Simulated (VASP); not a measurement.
# B17HN18 (a cell with a defect) in VASP: a series of runs, part 2 of 2

VASP 6.6.1.

### Step 3. Relaxation of the atoms, PBE, collinear spin

Contents of INCAR:

```
SYSTEM = B17HN18
ALGO     = Normal         ! electronic algorithm
EDIFF    = 1E-7           ! SCF threshold, eV
EDIFFG   = -0.03          ! ionic threshold
ENCUT    = 520            ! plane-wave cutoff, eV
GGA      = PE             ! functional
GGA_COMPAT= .FALSE.      
IBRION   = 2              ! ionic algorithm
ISIF     = 2              ! what is computed and relaxed
ISMEAR   = 0              ! smearing method
ISPIN    = 2              ! spin polarisation
ISYM     = -1           
LASPH    = .TRUE.         ! aspherical terms in the spheres
LCHARG   = .FALSE.        ! write CHGCAR
LORBIT   = 11             ! projections on sites
LREAL    = Auto         
LWAVE    = .FALSE.        ! write WAVECAR
MAGMOM   = 0.02 0.01 0.02 0.01 0.01 0.01 0.01 0.02 0.01 0.02 0.02 0.02 0.02 0.01 0.01 0.01 0 0.07 0 0.08 0 0.02 0 0.03 -0.01 0.4 0.01 0.03 0 0.02 0 0.36 0 0.11 0 0 ! initial moments
NELECT   = 143.0        
NELM     = 200            ! most SCF steps
NELMIN   = 4            
NSW      = 100            ! ionic steps
NUPDOWN  = 3.0            ! fixed moment
PREC     = Accurate       ! precision mode
SIGMA    = 0.01           ! smearing width, eV
```

Contents of KPOINTS:

```
explicit points
1
Reciprocal
  0.25000000   0.25000000   0.25000000 1
```

Contents of POSCAR:

```
B17HN18
1.0
    7.4650312800      0.0000000000      0.0000000000
   -3.7325156400      6.4649067300      0.0000000000
    0.0000000000      0.0000000000      6.4954828800
B N H
17 18 1
Direct
    0.1111111100      0.2222222200      0.2500000000
    0.2222222200      0.1111111100      0.7500000000
    0.1111111100      0.5555555600      0.2500000000
    0.2222222200      0.4444444400      0.7500000000
    0.1111111100      0.8888888900      0.2500000000
    0.2222222200      0.7777777800      0.7500000000
    0.4444444400      0.2222222200      0.2500000000
    0.5555555600      0.1111111100      0.7500000000
    0.4444444400      0.5555555600      0.2500000000
    0.4444444400      0.8888888900      0.2500000000
    0.5555555600      0.7777777800      0.7500000000
    0.7777777800      0.2222222200      0.2500000000
    0.8888888900      0.1111111100      0.7500000000
    0.7777777800      0.5555555600      0.2500000000
    0.8888888900      0.4444444400      0.7500000000
    0.7777777800      0.8888888900      0.2500000000
    0.8888888900      0.7777777800      0.7500000000
    0.1111111100      0.2222222200      0.7500000000
    0.2222222200      0.1111111100      0.2500000000
    0.1111111100      0.5555555600      0.7500000000
    0.2222222200      0.4444444400      0.2500000000
    0.1111111100      0.8888888900      0.7500000000
    0.2222222200      0.7777777800      0.2500000000
    0.4444444400      0.2222222200      0.7500000000
    0.5555555600      0.1111111100      0.2500000000
    0.4444444400      0.5555555600      0.7500000000
    0.5555555600      0.4444444400      0.2500000000
    0.4444444400      0.8888888900      0.7500000000
    0.5555555600      0.7777777800      0.2500000000
    0.7777777800      0.2222222200      0.7500000000
    0.8888888900      0.1111111100      0.2500000000
    0.7777777800      0.5555555600      0.7500000000
    0.8888888900      0.4444444400      0.2500000000
    0.7777777800      0.8888888900      0.7500000000
    0.8888888900      0.7777777800      0.2500000000
    0.5233420000      0.3800170000      0.7500000000
```

Potentials or basis: VASP PAW PBE potentials, release 64 (B, N, H).

Launch:

```
cat potpaw_PBE.64/B/POTCAR potpaw_PBE.64/N/POTCAR potpaw_PBE.64/H/POTCAR > POTCAR
mpirun -np 1 vasp_std > vasp.out
```

Wall time 55 min (1 thread of Intel Xeon 6975P-C (Granite Rapids), shared host); peak memory 0.53 GiB.

The run converged. Its results:

```
Free energy                                           : -299.3652 eV
Energy gained by relaxing                             : 23.6 meV/atom
Ionic steps                                           : 66
Largest force after relaxing                          : 0.021 eV/Å
Net moment                                            : 3.00 μB per cell
Site moments                                          : B +0.04, +0.03, +0.02, +0.01 (each value once); N +0.05, +0.01, +0.10, +0.02, +0.45, +0.06, +0.00, +0.43 (each value once); H +0.00 μB
Valence electrons inside the program's atomic spheres : B 2.23, 2.28, 2.24, 2.22, 2.27 (each value once); N 4.04, 4.00, 4.05, 4.07, 3.88, 4.03, 3.87 (each value once); H 0.70
```

Forces in eV/Å, atoms in the order of the input:
```
B   -0.003  0.005 -0.002
B    0.009  0.015  0.000
B    0.006 -0.001 -0.007
B    0.008  0.002  0.001
B    0.004  0.004  0.001
B   -0.007  0.002  0.011
B   -0.008  0.004  0.011
B    0.007  0.010 -0.003
B   -0.007  0.000  0.003
B   -0.003 -0.005 -0.002
B    0.002 -0.006 -0.004
B   -0.005  0.003  0.002
B   -0.009 -0.002  0.004
B   -0.004 -0.007 -0.005
B    0.014 -0.007 -0.002
B   -0.008  0.000 -0.011
B    0.001 -0.013  0.000
N   -0.008 -0.006 -0.004
N    0.000 -0.001  0.011
N    0.012  0.002  0.004
N   -0.002 -0.001 -0.002
N    0.002  0.001  0.016
N   -0.001  0.000 -0.004
N    0.006 -0.002 -0.006
N   -0.005 -0.011  0.010
N    0.008  0.004 -0.013
N   -0.004 -0.004  0.014
N   -0.001  0.001 -0.003
N   -0.007 -0.007 -0.007
N   -0.006  0.012 -0.001
N    0.008 -0.001 -0.006
N    0.000 -0.004  0.015
N    0.002  0.005 -0.006
N    0.003  0.014  0.007
N    0.001  0.002 -0.004
H   -0.005 -0.010 -0.018
```

Step by step:
```
step  energy change (eV)  largest force (eV/Å)  pressure (GPa)
   1              0.0000                3.0772           13.72
   3             -0.2247                1.0879           14.17
   5             -0.2898                0.4580           14.73
   7             -0.3171                0.3569           15.01
   9             -0.3283                0.2224           15.11
  11             -0.3375                0.3040           15.10
  13             -0.3537                0.2161           15.04
  15             -0.3586                0.3921           14.99
  17             -0.3793                0.2670           14.89
  19             -0.3871                0.3312           14.78
  21             -0.4155                0.4940           14.61
  23             -0.4616                0.4800           14.49
  25             -0.4758                0.6289           14.39
  27             -0.5326                0.6675           14.33
  29             -0.5908                1.2241           14.14
  31             -0.6576                0.6467           14.17
  33             -0.7079                0.5108           14.23
  35             -0.7537                0.5827           14.36
  37             -0.7979                0.5660           14.45
  39             -0.8164                0.2939           14.42
  41             -0.8240                0.2109           14.38
  43             -0.8308                0.1985           14.31
  45             -0.8381                0.1729           14.24
  47             -0.8416                0.1325           14.26
  49             -0.8439                0.0969           14.32
  51             -0.8450                0.0655           14.36
  53             -0.8455                0.0690           14.37
  55             -0.8465                0.0742           14.39
  57             -0.8472                0.0773           14.39
  59             -0.8478                0.0750           14.38
  61             -0.8483                0.0500           14.38
  63             -0.8487                0.0396           14.39
  65             -0.8489                0.0322           14.40
  66             -0.8491                0.0215           14.41
```

Final structure:
```yaml
crystal:
  lattice:
    - [7.46503, 0.00000, 0.00000]
    - [-3.73252, 6.46491, 0.00000]
    - [0.00000, 0.00000, 6.49548]
  atoms:
    - { symbol: B, position: [0.14299, 0.19171, 0.25178] }
    - { symbol: B, position: [0.18978, 0.13966, 0.75110] }
    - { symbol: B, position: [0.14285, 0.52488, 0.24993] }
    - { symbol: B, position: [0.19343, 0.47420, 0.74904] }
    - { symbol: B, position: [0.14295, 0.85847, 0.25039] }
    - { symbol: B, position: [0.19045, 0.80784, 0.74746] }
    - { symbol: B, position: [0.47606, 0.19205, 0.25018] }
    - { symbol: B, position: [0.52218, 0.13964, 0.75296] }
    - { symbol: B, position: [0.47631, 0.52553, 0.24982] }
    - { symbol: B, position: [0.47655, 0.85860, 0.25094] }
    - { symbol: B, position: [0.52618, 0.80866, 0.74801] }
    - { symbol: B, position: [0.80970, 0.19192, 0.25012] }
    - { symbol: B, position: [0.85829, 0.14483, 0.74797] }
    - { symbol: B, position: [0.80957, 0.52528, 0.24896] }
    - { symbol: B, position: [0.85452, 0.47605, 0.74789] }
    - { symbol: B, position: [0.80962, 0.85841, 0.24911] }
    - { symbol: B, position: [0.85782, 0.80960, 0.74635] }
    - { symbol: N, position: [0.08032, 0.25152, 0.74856] }
    - { symbol: N, position: [0.25283, 0.08147, 0.25232] }
    - { symbol: N, position: [0.07975, 0.58397, 0.74777] }
    - { symbol: N, position: [0.25291, 0.41492, 0.25079] }
    - { symbol: N, position: [0.08027, 0.91772, 0.74663] }
    - { symbol: N, position: [0.25317, 0.74827, 0.25040] }
    - { symbol: N, position: [0.40683, 0.23995, 0.76069] }
    - { symbol: N, position: [0.58617, 0.08202, 0.25026] }
    - { symbol: N, position: [0.41067, 0.59394, 0.75192] }
    - { symbol: N, position: [0.58611, 0.41545, 0.24934] }
    - { symbol: N, position: [0.41381, 0.91760, 0.74818] }
    - { symbol: N, position: [0.58661, 0.74878, 0.24987] }
    - { symbol: N, position: [0.74618, 0.25308, 0.75010] }
    - { symbol: N, position: [0.91955, 0.08175, 0.25031] }
    - { symbol: N, position: [0.75219, 0.59191, 0.74421] }
    - { symbol: N, position: [0.91962, 0.41523, 0.24946] }
    - { symbol: N, position: [0.74947, 0.92220, 0.74706] }
    - { symbol: N, position: [0.91989, 0.74853, 0.24796] }
    - { symbol: H, position: [0.49221, 0.39997, 0.76216] }
```

Caveat: the cell carries a net charge on a neutralising background, which shifts energy and pressure; the cell is charged against a uniform background, so pressure and absolute levels hang on convention; the moment is held away from its start; the total moment is fixed, so each spin has its own Fermi level and the state may be an excited one.

### Step 4. Relaxation of the atoms, PBE

Contents of INCAR:

```
SYSTEM = B17HN18
ALGO     = Normal         ! electronic algorithm
EDIFF    = 1E-7           ! SCF threshold, eV
EDIFFG   = -0.03          ! ionic threshold
ENCUT    = 520            ! plane-wave cutoff, eV
GGA      = PE             ! functional
IBRION   = 2              ! ionic algorithm
ISIF     = 2              ! what is computed and relaxed
ISMEAR   = 0              ! smearing method
LASPH    = .TRUE.         ! aspherical terms in the spheres
LCHARG   = .FALSE.        ! write CHGCAR
LREAL    = Auto         
LWAVE    = .FALSE.        ! write WAVECAR
NELM     = 80             ! most SCF steps
NSW      = 100            ! ionic steps
PREC     = Accurate       ! precision mode
SIGMA    = 0.01           ! smearing width, eV
```

Contents of KPOINTS:

```
Automatic mesh
0
Gamma
  1 1 1
  0.25 0.25 0.25
```

POSCAR is that of step 3.

Launch:

```
cat potpaw_PBE.64/B/POTCAR potpaw_PBE.64/N/POTCAR potpaw_PBE.64/H/POTCAR > POTCAR
mpirun -np 1 vasp_std > vasp.out
```

Run time: 23 min. Hardware: 1 thread of Intel Xeon Platinum 8488C (Sapphire Rapids), shared host; peak memory 0.45 GiB.

It converged, with:

| Quantity | Value |
| --- | --- |
| Free energy | -305.5116 eV |
| Energy gained by relaxing | 11.9 meV/atom |
| Ionic steps | 17 |
| Pressure after relaxing | 10.0 GPa |
| Largest force after relaxing | 0.017 eV/Å |
| Band gap on the k mesh | 0.02 eV |

Forces in eV/Å, atoms in the order of the input:
```
B   -0.003  0.008  0.000
B   -0.006 -0.010  0.000
B    0.000  0.011  0.000
B    0.002 -0.016  0.000
B    0.004  0.006  0.000
B    0.000 -0.004  0.000
B    0.000  0.007  0.000
B    0.006 -0.010  0.000
B   -0.001  0.004  0.000
B   -0.004  0.006  0.000
B   -0.013 -0.011  0.000
B    0.003  0.008  0.000
B    0.000 -0.008  0.000
B    0.001  0.004  0.000
B   -0.002 -0.016  0.000
B    0.000  0.011  0.000
B    0.013 -0.011  0.000
N    0.000 -0.006  0.000
N    0.003  0.008  0.000
N    0.000  0.002  0.000
N    0.004  0.007  0.000
N   -0.001  0.006  0.000
N    0.000  0.008  0.000
N    0.000 -0.002  0.000
N   -0.003  0.008  0.000
N   -0.003 -0.017  0.000
N    0.000  0.008  0.000
N    0.001  0.006  0.000
N    0.003  0.005  0.000
N    0.000 -0.006  0.000
N    0.000  0.004  0.000
N    0.003 -0.017  0.000
N   -0.004  0.007  0.000
N    0.000 -0.003  0.000
N   -0.003  0.005  0.000
H    0.000 -0.005  0.000
```

Stress tensor (GPa, compression positive):
```
10.21  0.00  0.00
 0.00 16.65  0.00
 0.00  0.00  3.26
```

Step by step:
| step | energy change (eV) | largest force (eV/Å) | pressure (GPa) |
| --- | --- | --- | --- |
| 1 | 0.0000 | 3.1288 | 8.80 |
| 2 | 1.4453 | 7.9916 | 12.22 |
| 3 | -0.2921 | 1.1715 | 9.27 |
| 4 | -0.3678 | 1.2263 | 10.09 |
| 5 | -0.3788 | 0.7579 | 9.85 |
| 6 | -0.4059 | 0.4873 | 10.25 |
| 7 | -0.4119 | 0.4004 | 10.12 |
| 8 | -0.4133 | 0.4768 | 10.27 |
| 9 | -0.4197 | 0.1982 | 10.19 |
| 10 | -0.4229 | 0.1289 | 10.21 |
| 11 | -0.4229 | 0.1485 | 10.21 |
| 12 | -0.4253 | 0.1281 | 10.19 |
| 13 | -0.4263 | 0.1316 | 10.15 |
| 14 | -0.4283 | 0.0808 | 10.09 |
| 15 | -0.4286 | 0.0804 | 10.06 |
| 16 | -0.4288 | 0.0363 | 10.03 |
| 17 | -0.4289 | 0.0172 | 10.04 |

Final structure:
```
B N H
1.0
     7.46503    0.00000    0.00000
    -3.73252    6.46491    0.00000
     0.00000    0.00000    6.49548
B N H
17 18 1
Direct
  0.11149 0.22280 0.25000
  0.22104 0.10782 0.75000
  0.11131 0.55595 0.25000
  0.22620 0.44289 0.75000
  0.11127 0.88940 0.25000
  0.22092 0.77517 0.75000
  0.44478 0.22289 0.25000
  0.55345 0.10782 0.75000
  0.44486 0.55599 0.25000
  0.44480 0.88940 0.25000
  0.56035 0.78057 0.75000
  0.77798 0.22280 0.25000
  0.89105 0.11543 0.75000
  0.77780 0.55599 0.25000
  0.88335 0.44289 0.75000
  0.77795 0.88924 0.25000
  0.88689 0.78057 0.75000
  0.11257 0.22221 0.75000
  0.22237 0.11155 0.25000
  0.11042 0.55417 0.75000
  0.22242 0.44489 0.25000
  0.10980 0.88617 0.75000
  0.22245 0.77824 0.25000
  0.43710 0.20754 0.75000
  0.55584 0.11155 0.25000
  0.44460 0.56695 0.75000
  0.55574 0.44481 0.25000
  0.44304 0.88617 0.75000
  0.55584 0.77827 0.25000
  0.77631 0.22221 0.75000
  0.88913 0.11160 0.25000
  0.78901 0.56695 0.75000
  0.88914 0.44489 0.25000
  0.78110 0.89553 0.75000
  0.88910 0.77827 0.25000
  0.51633 0.36599 0.75000
```

Levels at points of the mesh, in eV from the valence-band top:
```tsv
k point	band 67	band 68	band 69	band 70	band 71	band 72	band 73	band 74	band 75	band 76
(0.25, 0.25, 0.25)	-0.65	-0.47	-0.30	-0.14	0.00	0.38	4.81	4.85	5.09	5.63
```
